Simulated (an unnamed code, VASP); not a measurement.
## Two plane-wave programs on Ti

```
Ti
1.0
    -1.62177    1.62177    1.62177
     1.62177   -1.62177    1.62177
     1.62177    1.62177   -1.62177
Ti
1
Direct
  0.00000 0.00000 0.00000
```

Alike in both runs: task single point; functional PBE; k mesh 20 × 20 × 20; occupations fermi-dirac, width 0.15 eV; no spin polarisation.

```csv
,VASP,unnamed code
version,VASP 6.6.1,unnamed code
potentials or method,"VASP PAW PBE potentials, release 64 (Ti_sv)","scalar-relativistic, plane waves, PAW"
plane-wave cutoff (eV),520,420
valence electrons in the cell,12,12
```

The unnamed code gave:

* gap on the k mesh at the Fermi level (eV): none
* pressure (GPa): 2.2

Task: Which values does VASP return?

Result: gap on the k mesh at the Fermi level (eV): none; pressure (GPa): 1.9.

A gap of «none» marks a metal or a gap that the smearing closes.

Time and hardware:

|  | VASP | unnamed code |
| --- | --- | --- |
| wall time | not given | 3.4 s |
| run on | 1 core | 1 thread |
| processor | Intel Xeon Platinum 8375C (Ice Lake) | Intel Xeon Platinum 8259CL (Skylake/Cascade Lake) |
| launch command | `mpirun -np 1 vasp_std > vasp.out` | `dft run input.yaml --threads 1 --pin off --max-ram 3072MiB --backend cpu --events-out ev --progress --plain --runs-dir out` |

Each time is that of a single run on a host shared with other jobs, which can slow it. A run may also have computed things that aren't shown. The unnamed code was a development build. These times show the scale of the cost.
